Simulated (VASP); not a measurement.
# Mg8HO8 (a cell with a defect) in VASP: molecular dynamics with PBEsol

Aim: the molecular dynamics of Mg8HO8 (a cell with a defect) with PBEsol.

Everything below comes from runs of VASP 6.6.1. Logs are shortened: lines on timing, memory, paths and dates and some standing lists are left out, and cuts for length are marked.

## 1. The cell of the first run

The cell holds a defect, 17 atoms: a = 5.500 Å, b = 5.500 Å, c = 5.500 Å, α = 60.00°, β = 60.00°, γ = 60.00°.

## 2. Molecular dynamics, PBEsol, collinear spin

The input, INCAR:

```
SYSTEM = Mg8HO8
  PREC = Normal
  ENCUT = 440
  EDIFF = 1E-5
  ISMEAR = -1
  SIGMA = 0.05
  LREAL = .False.
  LASPH = .True.
  NELM = 200
  ALGO = Normal
  ISIF = 2
  LWAVE = .False.
  LCHARG = .True.
  ISPIN = 2
  MAGMOM = 0 0 0 0 0 0 0 0 0 0 0 0 0 0 0 0 1
  LORBIT = 11
  GGA = PS
  IBRION = 0
  NSW = 20
  POTIM = 7.5
  TEBEG = 2100.0
  TEEND = 2100.0
  ISYM = 0
  NELMIN = 4
  RANDOM_SEED = 886813 0 0
  MDALGO = 3
  LANGEVIN_GAMMA = 10 10 10
  GGA_COMPAT = .False.
  MAXMIX = 40
```

The input, KPOINTS:

```
Automatic mesh
0
Gamma
  2 2 2
  0 0 0
```

The input, POSCAR:

```
Mg8HO8
1.0
    0.0000000000      3.8890000000      3.8890000000
    3.8890000000      0.0000000000      3.8890000000
    3.8890000000      3.8890000000      0.0000000000
Mg O H
8 8 1
Direct
    0.0913496500     -0.0698064500     -0.0351003600
    0.0943768100     -0.0912306300      0.4817954700
    0.0976395200      0.4397548500     -0.0409703700
    0.1094612700      0.4295241600      0.4802226600
    0.5781168600     -0.0792418300     -0.0138958300
    0.6589725700     -0.1140253600      0.4525192100
    0.5902775300      0.4520301400     -0.0510571700
    0.5932147600      0.4384250400      0.4839084700
    0.3258138000      0.1640033400      0.2726384500
    0.3299448200      0.2104963200      0.7270004600
    0.3377848200      0.7104220100      0.1910478300
    0.3235722700      0.6701500100      0.7556130500
    0.8078396600      0.1840086800      0.2103162400
    0.8680955300      0.1565790700      0.7181870000
    0.8594037700      0.6560761900      0.2275812800
    0.8281777900      0.7038924800      0.7587364000
    0.4441307900      0.8147899600      0.3761896000
```

Potentials or basis: VASP PAW PBE potentials, release 64 (Mg, O, H).

The run is started by

```console
$ cat potpaw_PBE.64/Mg/POTCAR potpaw_PBE.64/O/POTCAR potpaw_PBE.64/H/POTCAR > POTCAR
$ mpirun -np 1 vasp_std > vasp.out
```

OUTCAR:

```text
SYSTEM = Mg8HO8
   PREC = Normal
   ENCUT = 440
   EDIFF = 1E-5
   ISMEAR = -1
   LREAL = .False.
   LASPH = .True.
   NELM = 200
   ISIF = 2
   ISPIN = 2
   LORBIT = 11
   GGA = PS
   IBRION = 0
   NSW = 20
   POTIM = 7.5
   TEBEG = 2100.0
   ISYM = 0
   NELMIN = 4

 ion  position               nearest neighbor table
   1  0.091  0.930  0.965-  14 1.83  12 1.83  11 1.84  13 1.95  15 1.97  10 2.02   6 2.54   7 2.69
                             3 2.70   2 2.71   4 2.71   5 2.71   5 2.79   2 2.79   4 2.80   3 2.80
   2  0.094  0.909  0.482-  17 1.58  16 1.85  14 1.89   9 1.90  11 1.92  12 1.96  13 2.17   6 2.55
                             4 2.60   3 2.60   8 2.67   5 2.69   1 2.71   1 2.79   5 2.81   8 2.84
   3  0.098  0.440  0.959-  12 1.78  10 1.79  16 1.84  15 1.89   9 2.12  13 2.13   2 2.60   4 2.63
                             8 2.67   1 2.70   7 2.72   5 2.75   5 2.76   7 2.79   1 2.80   8 2.83
   4  0.109  0.430  0.480-  10 1.82   9 1.85  15 1.96  11 1.99  14 2.00  16 2.15   6 2.50   2 2.60
                             3 2.63   8 2.70   1 2.71   7 2.72   7 2.79   1 2.80   8 2.81   3 2.87
   5  0.578  0.921  0.986-  16 1.73  17 1.76  11 1.76  10 1.98  15 2.04  14 2.05   9 2.06   7 2.65
                             2 2.69   8 2.70   1 2.71   6 2.72   3 2.75   3 2.76   1 2.79   2 2.81
   6  0.659  0.886  0.453-  17 1.69  15 1.78  13 1.79  16 1.91   9 2.04  12 2.17  10 2.34   4 2.50
                             1 2.54   2 2.55   8 2.57   7 2.58   5 2.72   5 2.83   7 2.96   8 2.96
   7  0.590  0.452  0.949-  12 1.80  13 1.87  16 1.93  11 1.95  14 2.06   9 2.17   6 2.58   8 2.59
                             5 2.65   1 2.69   3 2.72   4 2.72   3 2.79   4 2.79   1 2.81   5 2.86
   8  0.593  0.438  0.484-  17 1.69  15 1.89  10 1.91  12 1.96  14 1.99  13 2.07  11 2.13   6 2.57
                             7 2.59   2 2.67   3 2.67   4 2.70   5 2.70   4 2.81   5 2.81   3 2.83
   9  0.326  0.164  0.273-   4 1.85   2 1.90   6 2.04   5 2.06   3 2.12   7 2.17
  10  0.330  0.210  0.727-   3 1.79   4 1.82   8 1.91   5 1.98   1 2.02   6 2.34
  11  0.338  0.710  0.191-   5 1.76   1 1.84   2 1.92   7 1.95   4 1.99   8 2.13
  12  0.324  0.670  0.756-   3 1.78   7 1.80   1 1.83   2 1.96   8 1.96   6 2.17
  13  0.808  0.184  0.210-   6 1.79   7 1.87   1 1.95   8 2.07   3 2.13   2 2.17
  14  0.868  0.157  0.718-   1 1.83   2 1.89   8 1.99   4 2.00   5 2.05   7 2.06
  15  0.859  0.656  0.228-   6 1.78   8 1.89   3 1.89   4 1.96   1 1.97   5 2.04
  16  0.828  0.704  0.759-   5 1.73   3 1.84   2 1.85   6 1.91   7 1.93   4 2.15
  17  0.444  0.815  0.376-   2 1.58   6 1.69   8 1.69   5 1.76

IMPORTANT INFORMATION: All symmetrisations will be switched off!
NOSYMM: (Re-)initialisation of all symmetry stuff for point group C_1.

----------------------------------------------------------------------------------------

                                     Primitive cell

  volume of cell :     117.6370

  direct lattice vectors                    reciprocal lattice vectors
     0.000000000  3.889000000  3.889000000    -0.128567755  0.128567755  0.128567755
     3.889000000  0.000000000  3.889000000     0.128567755 -0.128567755  0.128567755
     3.889000000  3.889000000  0.000000000     0.128567755  0.128567755 -0.128567755

  length of vectors
     5.499876544  5.499876544  5.499876544     0.222685884  0.222685884  0.222685884

  position of ions in fractional coordinates (direct lattice)
     0.091349650  0.930193550  0.964899640
     0.094376810  0.908769370  0.481795470
     0.097639520  0.439754850  0.959029630
     0.109461270  0.429524160  0.480222660
     0.578116860  0.920758170  0.986104170
     0.658972570  0.885974640  0.452519210
[... 9 lines left out ...]
     0.828177790  0.703892480  0.758736400
     0.444130790  0.814789960  0.376189600

  ion indices of the primitive-cell ions
   primitive index   ion index
                 1           1
                 2           2
                 3           3
                 4           4
                 5           5
                 6           6
[... 9 lines left out ...]
                16          16
                17          17

----------------------------------------------------------------------------------------

 KPOINTS: Automatic mesh

Automatic generation of k-mesh.
 Grid dimensions read from file:
 generate k-points for:    2    2    2

 Generating k-lattice:

  Cartesian coordinates                     Fractional coordinates (reciprocal lattice)
    -0.064283878  0.064283878  0.064283878     0.500000000  0.000000000  0.000000000
     0.064283878 -0.064283878  0.064283878     0.000000000  0.500000000  0.000000000
     0.064283878  0.064283878 -0.064283878     0.000000000  0.000000000  0.500000000

  Length of vectors
     0.111342942  0.111342942  0.111342942

  Shift w.r.t. Gamma in fractional coordinates (k-lattice)
     0.000000000  0.000000000  0.000000000

 Subroutine IBZKPT returns following result:
 ===========================================

 Found      8 irreducible k-points:

 Following reciprocal coordinates:
            Coordinates               Weight
  0.000000  0.000000  0.000000      1.000000
[... 32 lines left out ...]
   ISYM   =      0    0-nonsym 1-usesym 2-fastsym
   POTIM  = 7.5000    time-step for ionic-motion
   TEBEG  = 2100.0;   TEEND  =2100.0 temperature during run
   PSTRESS=    0.0 pullay stress
   NELECT =      65.0000    total number of electrons
   NUPDOWN=      -1.0000    fix difference up-down
   EMIN   =  10.00;   EMAX   =-10.00  energy-range for DOS
   EFERMI =   0.00;   METHOD = LEGACY
   ISMEAR =    -1;   SIGMA  =   0.05  broadening in eV -4-tet -1-fermi 0-gaus
   EFERMI_NEDOS =   21; number of points for ismear=-14 and -15
   IALGO  =     38    algorithm
   IMIX   =      4    mixing-type and parameters
     AMIX     =   0.40;   BMIX     =  1.00
     AMIX_MAG =   1.60;   BMIX_MAG =  1.00
  volume/ion in A,a.u.               =       6.92        46.70
  Fermi-wavevector in a.u.,A,eV,Ry     =   1.343377  2.538615 24.553925  1.804663
  Thomas-Fermi vector in A             =   2.471456
   LORBIT       =     11    0 simple, 1 ext, 2 COOP (PROOUT), +10 PAW based schemes
   GGA     = PS    functional components
   LHFCALC =     F    Hartree Fock is set to
   AEXX    =    0.0000 exact exchange contribution
   IVDW    =     0    specifies the selected vdW correction
   LEPSILON=     F    determine dielectric tensor
   LRPA    =     F    only Hartree local field effects (RPA)
 molecular dynamics for ions
 spin polarized calculation
  energy-cutoff  :      440.00
  volume of cell :      117.64
 maximum number of plane-waves:      2488
   NGX = 19   NGY = 19   NGZ = 19

--------------------------------------- Ionic step        1  -------------------------------------------

 number of electron      64.9999990 magnetization       0.7499712

 Free energy of the ion-electron system (eV)
  ---------------------------------------------------
  ext. energy  EPLUGINS =         0.00000000
  ---------------------------------------------------
  free energy    TOTEN  =       -88.39080606 eV

  energy without entropy =      -88.38201245  energy(sigma->0) =      -88.38640925

------------------------ aborting loop because EDIFF is reached ----------------------------------------

  FORCE on cell =-STRESS in cart. coord.  units (eV):
  Direction    XX          YY          ZZ          XY          YZ          ZX
  --------------------------------------------------------------------------------------
  -------------------------------------------------------------------------------------
  Total       63.8250975     58.4639690     61.0331595      0.3313856      1.9882069     -0.3333632
  in kB      869.2771108    796.2602801    831.2518217      4.5133642     27.0787321     -4.5402988
  external PRESSURE =     832.2630709 kB  Pullay stress =       0.0000000 kB
[... 38 lines left out ...]
  ENERGY OF THE ELECTRON-ION-THERMOSTAT SYSTEM (eV)
  ---------------------------------------------------
% ion-electron   TOTEN  =       -88.390806  see above
  kinetic energy EKIN   =         4.934995
  kin. lattice  EKIN_LAT=         0.000000  (temperature 2245.80 K)
  nose potential ES     =         0.000000
  nose kinetic   EPS    =         0.000000
  ---------------------------------------------------
  total energy   ETOTAL =       -83.455811 eV

--------------------------------------- Ionic step        2  -------------------------------------------
[... 50 lines left out ...]
  ENERGY OF THE ELECTRON-ION-THERMOSTAT SYSTEM (eV)
  ---------------------------------------------------
% ion-electron   TOTEN  =       -86.599665  see above
  kinetic energy EKIN   =         7.058382
  kin. lattice  EKIN_LAT=         0.000000  (temperature 3212.10 K)
  nose potential ES     =         0.000000
  nose kinetic   EPS    =         0.000000
  ---------------------------------------------------
  total energy   ETOTAL =       -79.541282 eV

--------------------------------------- Ionic step        3  -------------------------------------------
[... 52 lines left out ...]
  ENERGY OF THE ELECTRON-ION-THERMOSTAT SYSTEM (eV)
  ---------------------------------------------------
% ion-electron   TOTEN  =       -81.168015  see above
  kinetic energy EKIN   =        25.407175
  kin. lattice  EKIN_LAT=         0.000000  (temperature11562.21 K)
  nose potential ES     =         0.000000
  nose kinetic   EPS    =         0.000000
  ---------------------------------------------------
  total energy   ETOTAL =       -55.760839 eV

 E-fermi :  10.0167     XC(G=0): -12.1019

 val. band max:        9.9905883173   @ k =   0.5000   0.5000   0.5000
 cond. band min:      10.0378020960   @ k =   0.0000   0.5000   0.0000
 fundamental gap:      0.0472137787
 Fermi energy:        10.0167349458

 spin component 1

 k-point     1 :       0.0000    0.0000    0.0000
  band No.  band energies     occupation
      1     -40.5352      1.00000
      2     -39.6078      1.00000
      3     -22.5143      1.00000
      4     -16.4197      1.00000
      5     -16.1052      1.00000
      6     -13.7427      1.00000
[... 712 lines left out ...]
     41      14.5343      0.00000
     42      14.9903      0.00000

[... ionic steps 4 to 17 ...]

--------------------------------------- Ionic step       18  -------------------------------------------

 number of electron      65.0000016 magnetization       0.0003655

 number of electron      65.0000016 magnetization      -0.0019379
[... 125 lines left out ...]
 number of electron      65.0000020 magnetization      -0.0024815

 number of electron      65.0000020 magnetization       0.0008474

 Free energy of the ion-electron system (eV)
  ---------------------------------------------------
  ext. energy  EPLUGINS =         0.00000000
  ---------------------------------------------------
  free energy    TOTEN  =       620.12361931 eV

  energy without entropy =      620.15927470  energy(sigma->0) =      620.14144700

 E-fermi :   8.4651     XC(G=0): -11.5741

 val. band max:        8.4344348368   @ k =   0.0000   0.0000   0.5000
 cond. band min:       8.4971004160   @ k =   0.0000   0.5000   0.5000
 fundamental gap:      0.0626655792
 Fermi energy:         8.4650548156

 spin component 1

 k-point     1 :       0.0000    0.0000    0.0000
  band No.  band energies     occupation
      1     -20.3429      1.00000
      2     -13.8310      1.00000
      3     -12.9120      1.00000
      4     -11.8195      1.00000
      5     -10.7591      1.00000
      6      -9.3914      1.00000
[... 762 lines left out ...]
  ENERGY OF THE ELECTRON-ION-THERMOSTAT SYSTEM (eV)
  ---------------------------------------------------
% ion-electron   TOTEN  =       620.123619  see above
  kinetic energy EKIN   =    833909.499001
  kin. lattice  EKIN_LAT=         0.000000  (temperature******** K)
  nose potential ES     =         0.000000
  nose kinetic   EPS    =         0.000000
  ---------------------------------------------------
  total energy   ETOTAL =    834529.622620 eV

 total charge

# of ion       s       p       d       tot
------------------------------------------
    1        0.604   0.487   0.056   1.147
    2        0.304   0.235   0.026   0.565
    3        2.570   2.447   3.168   8.185
    4        2.092   2.428   2.540   7.060
    5        0.927   1.629   1.067   3.624
    6        1.127   0.493   0.078   1.698
[... 9 lines left out ...]
   16        0.738   0.428   0.000   1.166
   17        0.105   0.108   0.000   0.212
--------------------------------------------------
tot         16.187  13.556   7.077  36.820

 magnetization (x)

# of ion       s       p       d       tot
------------------------------------------
    1       -0.000   0.000  -0.000  -0.000
    2       -0.000  -0.000  -0.000  -0.000
    3        0.000   0.000  -0.000   0.000
    4       -0.000  -0.000   0.000   0.000
    5        0.000   0.000  -0.000   0.000
    6       -0.000  -0.000   0.000  -0.000
[... 9 lines left out ...]
   16       -0.000   0.000   0.000  -0.000
   17        0.000  -0.000   0.000   0.000
--------------------------------------------------
tot         -0.000  -0.000   0.000  -0.000
```

Wall time 48 min (1 thread of Oxide Virtual Turin-like, shared host); peak memory 0.24 GiB.

Results:

```
Valence electrons inside the program's atomic spheres : Mg 1.15, 0.56, 8.19, 7.06, 3.62, 1.70, 1.19, 1.05; O 1.96, 2.55, 0.80, 1.24, 2.09, 1.27, 1.01, 1.17; H 0.21
```

Step by step:
| step | potential energy change (eV) | largest force (eV/Å) | pressure (GPa) | volume (Å³) |
| --- | --- | --- | --- | --- |
| 1 | 0.0000 | 5.9051 | 83.23 | 117.64 |
| 2 | 1.7911 | 12.2866 | 85.38 | 117.64 |
| 3 | 7.2228 | 23.9399 | 97.96 | 117.64 |
| 4 | 16.3947 | 85.0541 | 119.29 | 117.64 |
| 5 | 43.1361 | 110.7319 | 174.27 | 117.64 |
| 6 | 33.9705 | 28.0873 | 154.69 | 117.64 |
| 7 | 500.3076 | 2440.8855 | 464.81 | 117.64 |
| 8 | 84.6567 | 94.5273 | 252.65 | 117.64 |
| 9 | 773.4043 | 1978.0288 | 1022.93 | 117.64 |
| 10 | 230.3211 | 187.1591 | 443.14 | 117.64 |
| 11 | 271.7706 | 417.8479 | 390.92 | 117.64 |
| 12 | 540.0234 | 395.7716 | 686.86 | 117.64 |
| 13 | 1022.5208 | 2641.4165 | 1069.75 | 117.64 |
| 14 | 316.3048 | 177.0616 | 425.36 | 117.64 |
| 15 | 434.1262 | 448.8200 | 705.81 | 117.64 |
| 16 | 498.1600 | 557.0695 | 616.66 | 117.64 |
| 17 | 834.7739 | 2664.3308 | 798.75 | 117.64 |
| 18 | 987.6580 | 5103.7684 | 807.79 | 117.64 |
| 19 | 374.1579 | 558.7847 | 523.87 | 117.64 |
| 20 | 708.5144 | 960.2234 | 769.94 | 117.64 |

Caveat: the k points lie up to 0.70 Å⁻¹ apart; the cutoff is under 1.25 times the usual one of these potentials, so pressure, stress and relaxed cells hold a basis-set (Pulay) error; the PAW data sets were made with another functional, which shifts forces and pressure a little.
